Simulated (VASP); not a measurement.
# AcSb (Pm-3m) in VASP: notebook

Aim: see how the results for AcSb move with the level of theory and the settings. Levels: PBEsol, PBE. Tasks: single point.

Program: VASP 6.6.1. These are calculated values, not measurements. Logs are shortened: lines on timing, memory, paths and dates and some standing lists are left out, and cuts for length are marked.

### Step 1. The cell of the first run

The structure is cubic, space group Pm-3m (No. 221). The conventional cell has a = 4.005 Å, b = 4.005 Å, c = 4.005 Å, α = 90.00°, β = 90.00°, γ = 90.00°. Within 4.6 Å of Ac (site symmetry m-3m) lie 8 Sb at 3.47 Å and 6 Ac at 4.00 Å. Within 4.6 Å of Sb (site symmetry m-3m) lie 8 Ac at 3.47 Å and 6 Sb at 4.00 Å.

### Step 2. Single point, PBEsol (32.11 Å³/atom)

File INCAR:

```
SYSTEM = AcSb
  PREC = Accurate
  ENCUT = 500
  EDIFF = 1E-6
  ISMEAR = 0
  SIGMA = 0.05
  LREAL = .FALSE.
  LASPH = .TRUE.
  NELM = 200
  ALGO = Normal
  ISIF = 2
  LWAVE = .FALSE.
  LCHARG = .TRUE.
  GGA = PS
  LELF = .TRUE.
  LVHAR = .TRUE.
  NBANDS = 15
  GGA_COMPAT = .FALSE.
  LMAXMIX = 6
```

File KPOINTS:

```
Automatic mesh
0
G
  8 8 8
  0 0 0
```

File POSCAR:

```
AcSb
1.0
    4.0047240715      0.0000000000      0.0000000000
    0.0000000000      4.0047240715      0.0000000000
    0.0000000000      0.0000000000      4.0047240715
Ac Sb
1 1
Direct
    0.0000000000      0.0000000000      0.0000000000
    0.5000000000      0.5000000000      0.5000000000
```

Potentials or basis: VASP PAW PBE potentials, release 64 (Ac, Sb).

Run with:

```
$ cat potpaw_PBE.64/Ac/POTCAR potpaw_PBE.64/Sb/POTCAR > POTCAR
$ mpirun -np 1 vasp_std > vasp.out
```

OUTCAR:

```text
SYSTEM = AcSb
   PREC = Accurate
   ENCUT = 500
   EDIFF = 1E-6
   ISMEAR = 0
   LREAL = .FALSE.
   LASPH = .TRUE.
   NELM = 200
   ISIF = 2
   GGA = PS

 ion  position               nearest neighbor table
   1  0.000  0.000  0.000-   2 3.47   2 3.47   2 3.47   2 3.47   2 3.47   2 3.47   2 3.47   2 3.47

   2  0.500  0.500  0.500-   1 3.47   1 3.47   1 3.47   1 3.47   1 3.47   1 3.47   1 3.47   1 3.47

  LATTYP: Found a simple cubic cell.
 ALAT       =     4.0047240715

  Lattice vectors:

 A1 = (   4.0047240715,   0.0000000000,   0.0000000000)
 A2 = (   0.0000000000,   4.0047240715,   0.0000000000)
 A3 = (   0.0000000000,   0.0000000000,   4.0047240715)

Analysis of symmetry for initial positions (statically):
=====================================================================
 Subroutine PRICEL returns:
 Original cell was already a primitive cell.

 Routine SETGRP: Setting up the symmetry group for a
 simple cubic supercell.

 Subroutine GETGRP returns: Found 48 space group operations
 (whereof 48 operations were pure point group operations)
 out of a pool of 48 trial point group operations.

The static configuration has the point symmetry O_h .

Analysis of symmetry for dynamics (positions and initial velocities):
=====================================================================
 Subroutine PRICEL returns:
 Original cell was already a primitive cell.

 Routine SETGRP: Setting up the symmetry group for a
 simple cubic supercell.

 Subroutine GETGRP returns: Found 48 space group operations
 (whereof 48 operations were pure point group operations)
 out of a pool of 48 trial point group operations.

The dynamic configuration has the point symmetry O_h .

 Subroutine INISYM returns: Found 48 space group operations
 (whereof 48 operations are pure point group operations),
 and found     1 'primitive' translations

----------------------------------------------------------------------------------------

                                     Primitive cell

  volume of cell :      64.2270

  direct lattice vectors                    reciprocal lattice vectors
     4.004724072  0.000000000  0.000000000     0.249705094  0.000000000  0.000000000
     0.000000000  4.004724072  0.000000000     0.000000000  0.249705094  0.000000000
     0.000000000  0.000000000  4.004724072     0.000000000  0.000000000  0.249705094

  length of vectors
     4.004724072  4.004724072  4.004724072     0.249705094  0.249705094  0.249705094

  position of ions in fractional coordinates (direct lattice)
     0.000000000  0.000000000  0.000000000
     0.500000000  0.500000000  0.500000000

  ion indices of the primitive-cell ions
   primitive index   ion index
                 1           1
                 2           2

----------------------------------------------------------------------------------------

 KPOINTS: Automatic mesh

Automatic generation of k-mesh.
 Grid dimensions read from file:
 generate k-points for:    8    8    8

 Generating k-lattice:

  Cartesian coordinates                     Fractional coordinates (reciprocal lattice)
     0.031213137  0.000000000  0.000000000     0.125000000  0.000000000  0.000000000
     0.000000000  0.031213137  0.000000000     0.000000000  0.125000000  0.000000000
     0.000000000  0.000000000  0.031213137     0.000000000  0.000000000  0.125000000

  Length of vectors
     0.031213137  0.031213137  0.031213137

  Shift w.r.t. Gamma in fractional coordinates (k-lattice)
     0.000000000  0.000000000  0.000000000

 Subroutine IBZKPT returns following result:
 ===========================================

 Found     35 irreducible k-points:

 Following reciprocal coordinates:
            Coordinates               Weight
  0.000000  0.000000  0.000000      1.000000
  0.125000  0.000000  0.000000      6.000000
  0.250000  0.000000  0.000000      6.000000
  0.375000  0.000000  0.000000      6.000000
  0.500000  0.000000  0.000000      3.000000
  0.125000  0.125000  0.000000     12.000000
[... 16 lines left out ...]
  0.375000  0.375000  0.125000     24.000000
  0.500000  0.375000  0.125000     24.000000
 [... further k-points ...]
   k-points           NKPTS =     35   k-points in BZ     NKDIM =     35   number of bands    NBANDS=     15
   number of dos      NEDOS =    301   number of ions     NIONS =      2
   total plane-waves  NPLWV =  27000
   dimension x,y,z NGX =    30 NGY =   30 NGZ =   30
   dimension x,y,z NGXF=    60 NGYF=   60 NGZF=   60
   ions per type =               1   1
   NGX,Y,Z   is equivalent  to a cutoff of  12.45, 12.45, 12.45 a.u.
   NGXF,Y,Z  is equivalent  to a cutoff of  24.91, 24.91, 24.91 a.u.
 SYSTEM =  AcSb
   PREC   = accura    normal or accurate (medium, high low for compatibility)
   ISTART =      0    job   : 0-new  1-cont  2-samecut
   ICHARG =      2    charge: 1-file 2-atom 10-const
   ISPIN  =      1    spin polarized calculation?
   LNONCOLLINEAR =      F non collinear calculations
   LSORBIT =      F    spin-orbit coupling
   LASPH  =      T    aspherical Exc in radial PAW
   ENCUT  =  500.0 eV  36.75 Ry    6.06 a.u.   7.30  7.30  7.30*2*pi/ulx,y,z
   NELM   =    200;   NELMIN=  2; NELMDL= -5     # of ELM steps
   EDIFF  = 0.1E-05   stopping-criterion for ELM
   LREAL  =      F    real-space projection
   EDIFFG = 0.1E-04   stopping-criterion for IOM
   NSW    =      0    number of steps for IOM
   IBRION =     -1    ionic relax: 0-MD 1-quasi-New 2-CG
   NFREE  =      0    steps in history (QN), initial steepest desc. (CG)
   ISIF   =      2    stress and relaxation
   ISYM   =      2    0-nonsym 1-usesym 2-fastsym
   POTIM  = 0.5000    time-step for ionic-motion
   TEBEG  =    0.0;   TEEND  =   0.0 temperature during run
   PSTRESS=    0.0 pullay stress
   NELECT =      16.0000    total number of electrons
   NUPDOWN=      -1.0000    fix difference up-down
   EMIN   =  10.00;   EMAX   =-10.00  energy-range for DOS
[... 5 lines left out ...]
     AMIX     =   0.40;   BMIX     =  1.00
     AMIX_MAG =   1.60;   BMIX_MAG =  1.00
  volume/ion in A,a.u.               =      32.11       216.71
  Fermi-wavevector in a.u.,A,eV,Ry     =   1.030091  1.946590 14.436969  1.061087
  Thomas-Fermi vector in A             =   2.164172
   LORBIT       =      0    0 simple, 1 ext, 2 COOP (PROOUT), +10 PAW based schemes
   GGA     = PS    functional components
   LHFCALC =     F    Hartree Fock is set to
   AEXX    =    0.0000 exact exchange contribution
   IVDW    =     0    specifies the selected vdW correction
   LEPSILON=     F    determine dielectric tensor
   LRPA    =     F    only Hartree local field effects (RPA)
 non-spin polarized calculation
 Gauss-broadening in eV      SIGMA  =   0.05
  energy-cutoff  :      500.00
  volume of cell :       64.23
 maximum number of plane-waves:      1654
 NGX is ok and might be reduce to    30
   NGX = 15   NGY = 15   NGZ = 15

 number of electron      16.0000002 magnetization

 Free energy of the ion-electron system (eV)
  ---------------------------------------------------
  ext. energy  EPLUGINS =         0.00000000
  ---------------------------------------------------
  free energy    TOTEN  =       -11.02152232 eV

  energy without entropy =      -11.01993254  energy(sigma->0) =      -11.02072743

 E-fermi :   7.6794     XC(G=0): -10.2538

 val. band max:        7.6746544479   @ k =   0.1250   0.1250   0.0000
 cond. band min:       7.6839316296   @ k =   0.5000   0.3750   0.0000
 fundamental gap:      0.0092771817
 Fermi energy:         7.6793612259

 k-point     1 :       0.0000    0.0000    0.0000
  band No.  band energies     occupation
      1     -27.7042      2.00000
      2      -7.2238      2.00000
      3      -7.2238      2.00000
      4      -7.2238      2.00000
      5      -2.2039      2.00000
      6       6.8894      2.00000
      7       6.8894      2.00000
      8       7.9680      0.00000
      9       7.9680      0.00000
     10       7.9680      0.00000
     11      10.5684      0.00000
     12      12.0718      0.00000
     13      12.0723      0.00000
     14      12.0847      0.00000
     15      12.1877      0.00000

 k-point     2 :       0.1250    0.0000    0.0000
  band No.  band energies     occupation
      1     -27.6996      2.00000
      2      -7.3781      2.00000
      3      -7.2096      2.00000
      4      -7.2096      2.00000
      5      -1.9824      2.00000
      6       6.3195      2.00000
      7       6.9790      2.00000
      8       7.7831      0.00336
      9       7.7831      0.00336
     10       7.9995      0.00000
     11      11.4796      0.00000
     12      11.7249      0.00000
     13      11.7249      0.00000
     14      11.9103      0.00000
     15      12.1118      0.00000

 k-point     3 :       0.2500    0.0000    0.0000
  band No.  band energies     occupation
      1     -27.6884      2.00000
      2      -7.7138      2.00000
      3      -7.1749      2.00000
      4      -7.1749      2.00000
      5      -1.4309      2.00000
      6       4.9147      2.00000
      7       7.2282      2.00000
      8       7.3668      2.00000
      9       7.3668      2.00000
     10       9.0196      0.00000
     11      11.2504      0.00000
     12      11.7137      0.00000
     13      11.7137      0.00000
     14      12.2255      0.00000
     15      12.8142      0.00000

 k-point     4 :       0.3750    0.0000    0.0000
  band No.  band energies     occupation
      1     -27.6771      2.00000
      2      -8.0108      2.00000
      3      -7.1398      2.00000
      4      -7.1398      2.00000
      5      -0.7906      2.00000
      6       3.6712      2.00000
      7       6.9898      2.00000
      8       6.9898      2.00000
      9       7.5523      1.99967
     10      10.5641      0.00000
     11      10.5876      0.00000
     12      11.9342      0.00000
     13      11.9342      0.00000
     14      12.3919      0.00000
     15      12.8437      0.00000
[... 307 lines left out ...]
 k-point    22 :       0.5000    0.2500    0.1250
  band No.  band energies     occupation
      1     -27.6526      2.00000
      2      -7.9790      2.00000
      3      -7.5090      2.00000
      4      -7.2040      2.00000
      5      -0.6805      2.00000
      6       4.3100      2.00000
      7       5.6067      2.00000
      8       7.4526      2.00000
      9       8.4324      0.00000
     10       9.6465      0.00000
     11      10.4542      0.00000
     12      11.7756      0.00000
     13      11.8708      0.00000
     14      12.2103      0.00000
     15      12.8653      0.00000

 k-point    23 :       0.3750    0.3750    0.1250
  band No.  band energies     occupation
      1     -27.6463      2.00000
      2      -7.8169      2.00000
      3      -7.7707      2.00000
      4      -7.1881      2.00000
      5      -0.7916      2.00000
      6       4.8671      2.00000
      7       5.5447      2.00000
      8       7.0242      2.00000
      9       8.3490      0.00000
     10      10.1869      0.00000
     11      10.2237      0.00000
     12      11.2275      0.00000
     13      11.5687      0.00000
     14      12.4902      0.00000
     15      12.9345      0.00000

 k-point    24 :       0.5000    0.3750    0.1250
  band No.  band energies     occupation
      1     -27.6418      2.00000
      2      -7.8952      2.00000
      3      -7.7603      2.00000
      4      -7.1751      2.00000
      5      -0.8110      2.00000
      6       5.0198      2.00000
      7       5.4050      2.00000
      8       7.3151      2.00000
      9       7.8829      0.00000
     10      10.1360      0.00000
     11      10.1721      0.00000
     12      11.6561      0.00000
     13      11.8195      0.00000
     14      12.1642      0.00000
     15      12.9256      0.00000

 [... further k-points ...]

------------------------ aborting loop because EDIFF is reached ----------------------------------------

  FORCE on cell =-STRESS in cart. coord.  units (eV):
  Direction    XX          YY          ZZ          XY          YZ          ZX
  --------------------------------------------------------------------------------------
  -------------------------------------------------------------------------------------
  Total        0.5143813      0.5143813      0.5143813     -0.0000000     -0.0000000     -0.0000000
  in kB       12.8315157     12.8315157     12.8315157     -0.0000000     -0.0000000     -0.0000000
  external PRESSURE =      12.8315157 kB  Pullay stress =       0.0000000 kB

 VOLUME and BASIS-vectors are now :
 -----------------------------------------------------------------------------
  energy-cutoff  :      500.00
  volume of cell :       64.23
      direct lattice vectors                 reciprocal lattice vectors
     4.004724072  0.000000000  0.000000000     0.249705094  0.000000000  0.000000000
     0.000000000  4.004724072  0.000000000     0.000000000  0.249705094  0.000000000
     0.000000000  0.000000000  4.004724072     0.000000000  0.000000000  0.249705094

 POSITION                                       TOTAL-FORCE (eV/Angst)
 -----------------------------------------------------------------------------------
      0.00000      0.00000      0.00000         0.000000      0.000000      0.000000
      2.00236      2.00236      2.00236         0.000000      0.000000      0.000000
 -----------------------------------------------------------------------------------
    total drift:                                0.000000     -0.000000     -0.000000

  FREE ENERGIE OF THE ION-ELECTRON SYSTEM (eV)
  ---------------------------------------------------
  free  energy   TOTEN  =       -11.0215223163 eV

  energy  without entropy=      -11.0199325432  energy(sigma->0) =      -11.02072743
```

Run time: 15 s. Hardware: 1 thread of Intel Xeon Platinum 8559C (Emerald Rapids), shared host; peak memory 0.2 GiB.

Results:

```
Free energy            : -11.0215 eV
Pressure               : 1.3 GPa
Band gap on the k mesh : zero (bands 8 and 9 overlap by 0.60 eV)
```

Caveat: the PAW data sets were made with another functional, which shifts forces and pressure a little; spin-orbit coupling is left out, which moves the levels of the heavy elements.

(Part 1 of 2 ends here.)

The gap in the log of VASP goes by the Fermi energy; the results here count the filled bands.